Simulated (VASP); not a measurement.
# MoSeS in VASP: single point with PBEsol+D4

Aim: the single point of MoSeS with PBEsol+D4.

All numbers are computed with VASP 6.6.1; they aren't measurements. Logs are shortened: lines on timing, memory, paths and dates and some standing lists are left out, and cuts for length are marked.

**1. The cell of the first run**

The cell holds a slab with vacuum, 3 atoms: a = 3.158 Å, b = 3.158 Å, c = 24.540 Å, α = 90.00°, β = 90.00°, γ = 120.00°.

**2. Single point, PBEsol+D4**

INCAR reads:

```
PREC     = Accurate       # precision mode
ENCUT    = 400            # plane-wave cutoff, eV
EDIFF    = 1E-6           # SCF threshold, eV
ISMEAR   = 0              # smearing method
SIGMA    = 0.04           # smearing width, eV
LREAL    = F              # projectors in reciprocal space
LASPH    = T              # aspherical terms in the spheres
NELM     = 120            # most SCF steps
ALGO     = Normal         # electronic algorithm
ISIF     = 2              # what is computed and relaxed
LWAVE    = F              # write WAVECAR
LCHARG   = F              # write CHGCAR
LDIPOL   = T            
IDIPOL   = 3            
DIPOL    = 0.5 0.5 0.621
GGA      = PS             # functional
IVDW     = 13             # dispersion correction
NBANDS   = 20             # bands
GGA_COMPAT= F            
NELMDL   = -8
```

KPOINTS reads:

```
regular mesh
0
Gamma
  12 12 1
```

POSCAR reads:

```
MoSeS
1.0
    3.1579785910      0.0000000000      0.0000000000
   -1.5789892955      2.7348896845      0.0000000000
    0.0000000000      0.0000000000     24.5400000000
S Mo Se
1 1 1
Direct
    0.0000000000      0.0000000000      0.5565034189
    0.3333333333      0.6666666667      0.6190198729
    0.0000000000      0.0000000000      0.6888006040
```

Potentials or basis: VASP PAW PBE potentials, release 64 (S, Mo_sv, Se).

On the command line:

```
cat potpaw_PBE.64/S/POTCAR potpaw_PBE.64/Mo_sv/POTCAR potpaw_PBE.64/Se/POTCAR > POTCAR
mpirun -np 1 vasp_std > vasp.out
```

OUTCAR:

```text
PREC = Accurate
   ENCUT = 400
   EDIFF = 1E-6
   ISMEAR = 0
   LREAL = F
   LASPH = T
   NELM = 120
   ISIF = 2
   GGA = PS
   IVDW = 13
   NELMDL = -8

 ion  position               nearest neighbor table
   1  0.000  0.000  0.557-   2 2.38   2 2.38   2 2.38
   2  0.333  0.667  0.619-   1 2.38   1 2.38   1 2.38   3 2.50   3 2.50   3 2.50
   3  0.000  0.000  0.689-   2 2.50   2 2.50   2 2.50

  LATTYP: Found a hexagonal cell.
 ALAT       =     3.1579785910
 C/A-ratio  =     7.7707936558

  Lattice vectors:

 A1 = (   3.1579785910,   0.0000000000,   0.0000000000)
 A2 = (  -1.5789892955,   2.7348896845,   0.0000000000)
 A3 = (   0.0000000000,   0.0000000000,  24.5400000000)

Analysis of symmetry for initial positions (statically):
=====================================================================
 Subroutine PRICEL returns:
 Original cell was already a primitive cell.

 Routine SETGRP: Setting up the symmetry group for a
 hexagonal supercell.

 Subroutine GETGRP returns: Found  6 space group operations
 (whereof  6 operations were pure point group operations)
 out of a pool of 24 trial point group operations.

The static configuration has the point symmetry C_3v.

Analysis of symmetry for dynamics (positions and initial velocities):
=====================================================================
 Subroutine PRICEL returns:
 Original cell was already a primitive cell.

 Routine SETGRP: Setting up the symmetry group for a
 hexagonal supercell.

 Subroutine GETGRP returns: Found  6 space group operations
 (whereof  6 operations were pure point group operations)
 out of a pool of 24 trial point group operations.

The dynamic configuration has the point symmetry C_3v.

 Subroutine INISYM returns: Found  6 space group operations
 (whereof  6 operations are pure point group operations),
 and found     1 'primitive' translations

----------------------------------------------------------------------------------------

                                     Primitive cell

  volume of cell :     211.9452

  direct lattice vectors                    reciprocal lattice vectors
     3.157978591  0.000000000  0.000000000     0.316658258  0.182822731  0.000000000
    -1.578989296  2.734889685  0.000000000     0.000000000  0.365645461  0.000000000
     0.000000000  0.000000000 24.540000000     0.000000000  0.000000000  0.040749796

[... 83 lines left out ...]
   IBRION =     -1    ionic relax: 0-MD 1-quasi-New 2-CG
   NFREE  =      0    steps in history (QN), initial steepest desc. (CG)
   ISIF   =      2    stress and relaxation
   ISYM   =      2    0-nonsym 1-usesym 2-fastsym
   POTIM  = 0.5000    time-step for ionic-motion
   TEBEG  =    0.0;   TEEND  =   0.0 temperature during run
   PSTRESS=    0.0 pullay stress
   NELECT =      26.0000    total number of electrons
   NUPDOWN=      -1.0000    fix difference up-down
   EMIN   =  10.00;   EMAX   =-10.00  energy-range for DOS
   EFERMI =   0.00;   METHOD = LEGACY
   ISMEAR =     0;   SIGMA  =   0.04  broadening in eV -4-tet -1-fermi 0-gaus
   EFERMI_NEDOS =   21; number of points for ismear=-14 and -15
   IALGO  =     38    algorithm
   IMIX   =      4    mixing-type and parameters
     AMIX     =   0.40;   BMIX     =  1.00
     AMIX_MAG =   1.60;   BMIX_MAG =  1.00
  volume/ion in A,a.u.               =      70.65       476.76
  Fermi-wavevector in a.u.,A,eV,Ry     =   0.813439  1.537176  9.002734  0.661682
  Thomas-Fermi vector in A             =   1.923164
   LORBIT       =      0    0 simple, 1 ext, 2 COOP (PROOUT), +10 PAW based schemes
   GGA     = PS    functional components
   LHFCALC =     F    Hartree Fock is set to
   AEXX    =    0.0000 exact exchange contribution
   IVDW    =    13    specifies the selected vdW correction
   LEPSILON=     F    determine dielectric tensor
   LRPA    =     F    only Hartree local field effects (RPA)
 non-spin polarized calculation
 Gauss-broadening in eV      SIGMA  =   0.04
  energy-cutoff  :      400.00
  volume of cell :      211.95
 maximum number of plane-waves:      3871
 NGX is ok and might be reduce to    24
   NGX = 11   NGY = 11   NGZ = 81

 dipolmoment           0.000000      0.000000      0.000017 electrons x Angstroem

 number of electron      26.0000001 magnetization

 dipolmoment           0.000000      0.000000     -0.034258 electrons x Angstroem

 Free energy of the ion-electron system (eV)
  ---------------------------------------------------
  ext. energy  EPLUGINS =         0.00000000
  ---------------------------------------------------
  free energy    TOTEN  =       -22.46041410 eV

  energy without entropy =      -22.46041410  energy(sigma->0) =      -22.46041410

 E-fermi :  -2.2265     XC(G=0):  -3.2846

 val. band max:       -2.4147054786   @ k =   0.3333   0.3333   0.0000
 cond. band min:      -0.7222124381   @ k =   0.1667   0.1667   0.0000
 fundamental gap:      1.6924930404
 Fermi energy:        -2.2264987452

 k-point     1 :       0.0000    0.0000    0.0000
  band No.  band energies     occupation
      1     -63.0348      2.00000
      2     -37.2867      2.00000
      3     -36.9882      2.00000
      4     -36.9882      2.00000
      5     -16.9429      2.00000
      6     -15.5658      2.00000
[... 426 lines left out ...]
     19       4.7561      0.00000
     20       7.0545      0.00000

------------------------ aborting loop because EDIFF is reached ----------------------------------------

 vacuum level on the upper side and lower side of the slab       (xc-potential included)        -0.358         0.342

  DFT-D4 for vdW energy calculation

  Edisp (eV):   -0.55026

  FORCE on cell =-STRESS in cart. coord.  units (eV):
  Direction    XX          YY          ZZ          XY          YZ          ZX
  --------------------------------------------------------------------------------------
  -------------------------------------------------------------------------------------
  Total       0.77337     0.77337     0.06554    -0.00000     0.00000     0.00000
  in kB       5.84620     5.84620     0.49546    -0.00000     0.00000     0.00000
  external pressure =        4.06 kB  Pullay stress =        0.00 kB

 VOLUME and BASIS-vectors are now :
 -----------------------------------------------------------------------------
  energy-cutoff  :      400.00
  volume of cell :      211.95
      direct lattice vectors                 reciprocal lattice vectors
     3.157978591  0.000000000  0.000000000     0.316658258  0.182822731  0.000000000
    -1.578989296  2.734889685  0.000000000     0.000000000  0.365645461  0.000000000
     0.000000000  0.000000000 24.540000000     0.000000000  0.000000000  0.040749796

 POSITION                                       TOTAL-FORCE (eV/Angst)
 -----------------------------------------------------------------------------------
      0.00000      0.00000     13.65659        -0.000000      0.000000     -0.063710
     -0.00000      1.82326     15.19075         0.000000     -0.000000      0.019459
      0.00000      0.00000     16.90317        -0.000000      0.000000      0.044251
 -----------------------------------------------------------------------------------
    total drift:                                0.000000     -0.000000     -0.000136

  FREE ENERGIE OF THE ION-ELECTRON SYSTEM (eV)
  ---------------------------------------------------
  free  energy   TOTEN  =       -23.0106701236 eV

  energy  without entropy=      -23.0106701236  energy(sigma->0) =      -23.01067012

 vacuum level on the upper side and lower side of the slab         2.835         3.553
```

stdout:

```text
POSCAR found type information on POSCAR S MoSe
 POSCAR found :  3 types and       3 ions
 scaLAPACK will be used
 -----------------------------------------------------------------------------
|                                                                             |
|                                                                             |
|     You enforced a specific xc type in the INCAR file but a different       |
|     I HOPE YOU KNOW WHAT YOU ARE DOING!                                     |
|                                                                             |
 -----------------------------------------------------------------------------

 LDA part: xc-table for (Slater+PW92), standard interpolation
 POSCAR, INCAR and KPOINTS ok, starting setup
 FFT: planning ... GRIDC
 FFT: planning ... GRID_SOFT
 FFT: planning ... GRID
 WAVECAR not read
 entering main loop
```

Run time: 3.1 min. Hardware: 1 thread of Intel Xeon 8481C, shared host; peak memory 0.29 GiB.

Results:

* Free energy: -23.0107 eV
* Largest force: 0.064 eV/Å
* Band gap on the k mesh: 1.69 eV (least direct gap 1.87 eV)
* Dispersion energy per atom: -0.183 eV

Forces in eV/Å, atoms in the order of the input:
```
S    0.000  0.000 -0.064
Mo   0.000  0.000  0.019
Se   0.000  0.000  0.044
```

Levels at points of the mesh, in eV from the valence-band top:
| k point | band 10 | band 11 | band 12 | band 13 | band 14 | band 15 | band 16 | band 17 |
| --- | --- | --- | --- | --- | --- | --- | --- | --- |
| (0.00, 0.00, 0.00) | -2.17 | -1.06 | -1.06 | -0.23 | 3.07 | 3.07 | 3.44 | 3.44 |
| (0.50, 0.00, 0.00) | -2.99 | -2.06 | -0.69 | -0.54 | 2.40 | 2.74 | 3.84 | 4.44 |

Caveat: the PAW data sets were made with another functional, which shifts forces and pressure a little.
